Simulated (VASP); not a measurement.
# CdO3 (Cmmm) in VASP: single point with PBE

Aim: the single point of CdO3 with PBE.

All numbers are computed with VASP 6.6.1; they aren't measurements. Logs are shortened: lines on timing, memory, paths and dates and some standing lists are left out, and cuts for length are marked.

### 1 The cell of the first run

It takes space group Cmmm (No. 65, orthorhombic). Conventional cell: a = 4.035 Å, b = 6.237 Å, c = 3.711 Å, α = 90.00°, β = 90.00°, γ = 90.00°. Within 2.7 Å of Cd (site symmetry mmm) lie 10 O at 2.02 to 2.63 Å. O (site symmetry 2/m) has 6 O at 2.02 to 2.63 Å and 4 Cd at 2.63 Å within 2.7 Å. O (site symmetry mmm) has 2 Cd at 2.02 Å and 8 O at 2.63 Å within 2.7 Å.

The cell was generated, and may not be a known phase.

### 2 Single point, PBE

File INCAR:

```
SYSTEM = CdO3
ALGO     = Normal         ! electronic algorithm
EDIFF    = 1E-6           ! SCF threshold, eV
ENCUT    = 600            ! plane-wave cutoff, eV
GGA      = PE             ! functional
GGA_COMPAT= .False.      
ISIF     = 2              ! what is computed and relaxed
ISMEAR   = 0              ! smearing method
LASPH    = .True.         ! aspherical terms in the spheres
LCHARG   = .False.        ! write CHGCAR
LREAL    = .False.        ! projectors in reciprocal space
LWAVE    = .False.        ! write WAVECAR
NBANDS   = 23             ! bands
NELM     = 120            ! most SCF steps
PREC     = Accurate       ! precision mode
SIGMA    = 0.2            ! smearing width, eV
```

File KPOINTS:

```
k-points
0
Gamma
  6 6 5
  0 0 0
```

File POSCAR:

```
CdO3
1.0
    2.0173241640     -3.1185106049      0.0000000000
    2.0173241640      3.1185106049      0.0000000000
    0.0000000000      0.0000000000      3.7112432150
Cd O
1 3
Direct
    0.0000000000      0.0000000000      0.5000000000
    0.0000000000      0.5000000000      0.0000000000
    0.5000000000      0.0000000000      0.0000000000
    0.5000000000      0.5000000000      0.5000000000
```

Potentials or basis: VASP PAW PBE potentials, release 64 (Cd, O).

Run with:

```bash
> cat potpaw_PBE.64/Cd/POTCAR potpaw_PBE.64/O/POTCAR > POTCAR
> mpirun -np 1 vasp_std > vasp.out
```

OUTCAR:

```text
SYSTEM = CdO3
   EDIFF = 1E-6
   ENCUT = 600
   GGA = PE
   ISIF = 2
   ISMEAR = 0
   LASPH = .True.
   LREAL = .False.
   NELM = 120
   PREC = Accurate

 ion  position               nearest neighbor table
   1  0.000  0.000  0.500-   4 2.02   4 2.02   2 2.63   2 2.63   3 2.63   2 2.63   2 2.63   3 2.63
                             3 2.63   3 2.63
   2  0.000  0.500  0.000-   1 2.63   1 2.63   1 2.63   1 2.63
   3  0.500  0.000  0.000-   1 2.63   1 2.63   1 2.63   1 2.63
   4  0.500  0.500  0.500-   1 2.02   1 2.02

  LATTYP: Found a base centered orthorhombic cell.
 ALAT       =     4.0346483280
 B/A-ratio  =     1.5458648940
 C/A-ratio  =     0.9198430478

  Lattice vectors:

 A1 = (   2.0173241640,  -3.1185106049,   0.0000000000)
 A2 = (   2.0173241640,   3.1185106049,   0.0000000000)
 A3 = (   0.0000000000,   0.0000000000,   3.7112432150)

Analysis of symmetry for initial positions (statically):
=====================================================================
 Subroutine PRICEL returns:
 Original cell was already a primitive cell.

 Routine SETGRP: Setting up the symmetry group for a
 base centered orthorhombic supercell.

 Subroutine GETGRP returns: Found  8 space group operations
 (whereof  8 operations were pure point group operations)
 out of a pool of  8 trial point group operations.

The static configuration has the point symmetry D_2h.

Analysis of symmetry for dynamics (positions and initial velocities):
=====================================================================
 Subroutine PRICEL returns:
 Original cell was already a primitive cell.

 Routine SETGRP: Setting up the symmetry group for a
 base centered orthorhombic supercell.

 Subroutine GETGRP returns: Found  8 space group operations
 (whereof  8 operations were pure point group operations)
 out of a pool of  8 trial point group operations.

The dynamic configuration has the point symmetry D_2h.

 Subroutine INISYM returns: Found  8 space group operations
 (whereof  8 operations are pure point group operations),
 and found     1 'primitive' translations

----------------------------------------------------------------------------------------

                                     Primitive cell

  volume of cell :      46.6952

  direct lattice vectors                    reciprocal lattice vectors
     2.017324164 -3.118510605  0.000000000     0.247853076 -0.160332948  0.000000000
     2.017324164  3.118510605  0.000000000     0.247853076  0.160332948  0.000000000
     0.000000000  0.000000000  3.711243215     0.000000000  0.000000000  0.269451486

  length of vectors
     3.714122396  3.714122396  3.711243215     0.295191128  0.295191128  0.269451486

  position of ions in fractional coordinates (direct lattice)
     0.000000000  0.000000000  0.500000000
     0.000000000  0.500000000  0.000000000
     0.500000000  0.000000000  0.000000000
     0.500000000  0.500000000  0.500000000

  ion indices of the primitive-cell ions
   primitive index   ion index
                 1           1
                 2           2
                 3           3
                 4           4

----------------------------------------------------------------------------------------

 KPOINTS: k-points

Automatic generation of k-mesh.
 Grid dimensions read from file:
 generate k-points for:    6    6    5

 Generating k-lattice:

  Cartesian coordinates                     Fractional coordinates (reciprocal lattice)
     0.041308846 -0.026722158  0.000000000     0.166666667  0.000000000  0.000000000
     0.041308846  0.026722158  0.000000000     0.000000000  0.166666667  0.000000000
     0.000000000  0.000000000  0.053890297     0.000000000  0.000000000  0.200000000

  Length of vectors
     0.049198521  0.049198521  0.053890297

  Shift w.r.t. Gamma in fractional coordinates (k-lattice)
     0.000000000  0.000000000  0.000000000

 Subroutine IBZKPT returns following result:
 ===========================================

 Found     39 irreducible k-points:

 Following reciprocal coordinates:
            Coordinates               Weight
  0.000000  0.000000  0.000000      1.000000
  0.166667 -0.000000  0.000000      4.000000
  0.333333 -0.000000  0.000000      4.000000
  0.500000 -0.000000  0.000000      2.000000
  0.166667  0.166667  0.000000      2.000000
  0.333333  0.166667  0.000000      4.000000
[... 16 lines left out ...]
  0.333333  0.333333  0.200000      4.000000
  0.500000  0.333333  0.200000      8.000000
 [... further k-points ...]
   k-points           NKPTS =     39   k-points in BZ     NKDIM =     39   number of bands    NBANDS=     23
   number of dos      NEDOS =    301   number of ions     NIONS =      4
   total plane-waves  NPLWV =  27000
   dimension x,y,z NGX =    30 NGY =   30 NGZ =   30
   dimension x,y,z NGXF=    60 NGYF=   60 NGZF=   60
   ions per type =               1   3
   NGX,Y,Z   is equivalent  to a cutoff of  13.43, 13.43, 13.44 a.u.
   NGXF,Y,Z  is equivalent  to a cutoff of  26.86, 26.86, 26.88 a.u.
 SYSTEM =  CdO3
   PREC   = accura    normal or accurate (medium, high low for compatibility)
   ISTART =      0    job   : 0-new  1-cont  2-samecut
   ICHARG =      2    charge: 1-file 2-atom 10-const
   ISPIN  =      1    spin polarized calculation?
   LNONCOLLINEAR =      F non collinear calculations
   LSORBIT =      F    spin-orbit coupling
   LASPH  =      T    aspherical Exc in radial PAW
   ENCUT  =  600.0 eV  44.10 Ry    6.64 a.u.   7.42  7.42  7.41*2*pi/ulx,y,z
   NELM   =    120;   NELMIN=  2; NELMDL= -5     # of ELM steps
   EDIFF  = 0.1E-05   stopping-criterion for ELM
   LREAL  =      F    real-space projection
   EDIFFG = 0.1E-04   stopping-criterion for IOM
   NSW    =      0    number of steps for IOM
   IBRION =     -1    ionic relax: 0-MD 1-quasi-New 2-CG
   NFREE  =      0    steps in history (QN), initial steepest desc. (CG)
   ISIF   =      2    stress and relaxation
   ISYM   =      2    0-nonsym 1-usesym 2-fastsym
   POTIM  = 0.5000    time-step for ionic-motion
   TEBEG  =    0.0;   TEEND  =   0.0 temperature during run
   PSTRESS=    0.0 pullay stress
   NELECT =      30.0000    total number of electrons
   NUPDOWN=      -1.0000    fix difference up-down
   EMIN   =  10.00;   EMAX   =-10.00  energy-range for DOS
   EFERMI =   0.00;   METHOD = LEGACY
   ISMEAR =     0;   SIGMA  =   0.20  broadening in eV -4-tet -1-fermi 0-gaus
   EFERMI_NEDOS =   21; number of points for ismear=-14 and -15
   IALGO  =     38    algorithm
   IMIX   =      4    mixing-type and parameters
     AMIX     =   0.40;   BMIX     =  1.00
     AMIX_MAG =   1.60;   BMIX_MAG =  1.00
  volume/ion in A,a.u.               =      11.67        78.78
  Fermi-wavevector in a.u.,A,eV,Ry     =   1.412617  2.669459 27.150252  1.995487
  Thomas-Fermi vector in A             =   2.534347
   LORBIT       =      0    0 simple, 1 ext, 2 COOP (PROOUT), +10 PAW based schemes
   GGA     = PE    functional components
   LHFCALC =     F    Hartree Fock is set to
   AEXX    =    0.0000 exact exchange contribution
   IVDW    =     0    specifies the selected vdW correction
   LEPSILON=     F    determine dielectric tensor
   LRPA    =     F    only Hartree local field effects (RPA)
 non-spin polarized calculation
 Gauss-broadening in eV      SIGMA  =   0.20
  energy-cutoff  :      600.00
  volume of cell :       46.70
 maximum number of plane-waves:      1587
 NGX is ok and might be reduce to    30

 number of electron      29.9999990 magnetization

 Free energy of the ion-electron system (eV)
  ---------------------------------------------------
  ext. energy  EPLUGINS =         0.00000000
  ---------------------------------------------------
  free energy    TOTEN  =       -12.72115885 eV

  energy without entropy =      -12.57349677  energy(sigma->0) =      -12.64732781

 E-fermi :   0.6391     XC(G=0): -11.1070

 val. band max:        0.6368344850   @ k =   0.1667  -0.0000   0.0000
 cond. band min:       0.6461159277   @ k =  -0.3333   0.1667   0.2000
 fundamental gap:      0.0092814427
 Fermi energy:         0.6390814505

 k-point     1 :       0.0000    0.0000    0.0000
  band No.  band energies     occupation
      1     -17.9030      2.00000
      2     -15.9689      2.00000
      3     -14.0600      2.00000
      4      -5.8856      2.00000
      5      -5.7804      2.00000
      6      -5.6813      2.00000
[... 15 lines left out ...]
     22      15.0804      0.00000
     23      16.4353      0.00000

 k-point     2 :       0.1667   -0.0000    0.0000
  band No.  band energies     occupation
      1     -17.7109      2.00000
      2     -15.8842      2.00000
      3     -14.3719      2.00000
      4      -5.9487      2.00000
      5      -5.8719      2.00000
      6      -5.8367      2.00000
[... 15 lines left out ...]
     22      15.2246      0.00000
     23      17.3759      0.00000

 k-point     3 :       0.3333   -0.0000    0.0000
  band No.  band energies     occupation
      1     -17.1826      2.00000
      2     -15.7694      2.00000
      3     -15.0410      2.00000
      4      -7.0544      2.00000
      5      -6.1479      2.00000
      6      -6.0932      2.00000
[... 15 lines left out ...]
     22      15.1854      0.00000
     23      17.9368      0.00000

 k-point     4 :       0.5000   -0.0000    0.0000
  band No.  band energies     occupation
      1     -16.6521      2.00000
      2     -16.0400      2.00000
      3     -15.2921      2.00000
      4      -7.5564      2.00000
      5      -6.2461      2.00000
      6      -6.2002      2.00000
[... 15 lines left out ...]
     22      15.5587      0.00000
     23      18.0993      0.00000

 k-point     5 :       0.1667    0.1667    0.0000
  band No.  band energies     occupation
      1     -17.3085      2.00000
      2     -15.6113      2.00000
      3     -15.0783      2.00000
      4      -7.0531      2.00000
      5      -6.0141      2.00000
      6      -6.0038      2.00000
[... 15 lines left out ...]
     22      14.2942      0.00000
     23      18.7643      0.00000

 k-point     6 :       0.3333    0.1667    0.0000
  band No.  band energies     occupation
      1     -16.7075      2.00000
      2     -15.9184      2.00000
      3     -15.3582      2.00000
      4      -7.5558      2.00000
      5      -6.1409      2.00000
      6      -6.1263      2.00000
[... 15 lines left out ...]
     22      14.5878      0.00000
     23      18.5983      0.00000

 k-point     7 :       0.5000    0.1667    0.0000
  band No.  band energies     occupation
      1     -16.8614      2.00000
      2     -16.0840      2.00000
      3     -15.0369      2.00000
      4      -7.0611      2.00000
      5      -6.1430      2.00000
      6      -6.1327      2.00000
[... 353 lines left out ...]
     22      16.7876      0.00000
     23      18.3479      0.00000

 k-point    21 :      -0.3333    0.1667    0.2000
  band No.  band energies     occupation
      1     -17.3431      2.00000
      2     -16.1589      2.00000
      3     -14.4185      2.00000
      4      -6.0888      2.00000
      5      -6.0058      2.00000
      6      -5.8845      2.00000
[... 15 lines left out ...]
     22      16.8639      0.00000
     23      18.0178      0.00000

 k-point    22 :      -0.1667    0.1667    0.2000
  band No.  band energies     occupation
      1     -17.6299      2.00000
      2     -16.1882      2.00000
      3     -14.0771      2.00000
      4      -6.0030      2.00000
      5      -5.8698      2.00000
      6      -5.8581      2.00000
[... 15 lines left out ...]
     22      15.9621      0.00000
     23      17.6388      0.00000

 k-point    23 :       0.3333    0.3333    0.2000
  band No.  band energies     occupation
      1     -16.5302      2.00000
      2     -16.3044      2.00000
      3     -15.1077      2.00000
      4      -7.0565      2.00000
      5      -6.1232      2.00000
      6      -6.0975      2.00000
[... 15 lines left out ...]
     22      16.5591      0.00000
     23      18.9707      0.00000

 k-point    24 :       0.5000    0.3333    0.2000
  band No.  band energies     occupation
      1     -17.0330      2.00000
      2     -16.3710      2.00000
      3     -14.4832      2.00000
      4      -6.1220      2.00000
      5      -5.9930      2.00000
      6      -5.8823      2.00000
[... 15 lines left out ...]
     22      17.4858      0.00000
     23      18.3801      0.00000

 [... further k-points ...]

------------------------ aborting loop because EDIFF is reached ----------------------------------------

  FORCE on cell =-STRESS in cart. coord.  units (eV):
  Direction    XX          YY          ZZ          XY          YZ          ZX
  --------------------------------------------------------------------------------------
  -------------------------------------------------------------------------------------
  Total        0.9125289      0.0826851     -0.0240811     -0.0000000      0.0000000      0.0000000
  in kB       31.3101316      2.8370397     -0.8262576     -0.0000000      0.0000000      0.0000000
  external PRESSURE =      11.1069712 kB  Pullay stress =       0.0000000 kB

 VOLUME and BASIS-vectors are now :
 -----------------------------------------------------------------------------
  energy-cutoff  :      600.00
  volume of cell :       46.70
      direct lattice vectors                 reciprocal lattice vectors
     2.017324164 -3.118510605  0.000000000     0.247853076 -0.160332948  0.000000000
     2.017324164  3.118510605  0.000000000     0.247853076  0.160332948  0.000000000
     0.000000000  0.000000000  3.711243215     0.000000000  0.000000000  0.269451486

 POSITION                                       TOTAL-FORCE (eV/Angst)
 -----------------------------------------------------------------------------------
      0.00000      0.00000      1.85562         0.000000      0.000000      0.000000
      1.00866      1.55926      0.00000         0.000000     -0.000000      0.000000
      1.00866     -1.55926      0.00000         0.000000     -0.000000      0.000000
      2.01732      0.00000      1.85562        -0.000000      0.000000      0.000000
 -----------------------------------------------------------------------------------
    total drift:                               -0.000000     -0.000000      0.000000

  FREE ENERGIE OF THE ION-ELECTRON SYSTEM (eV)
  ---------------------------------------------------
  free  energy   TOTEN  =       -12.7211588457 eV

  energy  without entropy=      -12.5734967686  energy(sigma->0) =      -12.64732781
```

Wall time 39 s (1 thread of Intel Xeon 8481C, shared host); peak memory 0.2 GiB.

Results:

- Free energy: -12.7212 eV
- Pressure: 1.1 GPa
- Band gap on the k mesh: zero (bands 15 and 16 overlap by 0.54 eV)

Caveat: semilocal functionals underestimate gaps, and a narrow one can read as zero.
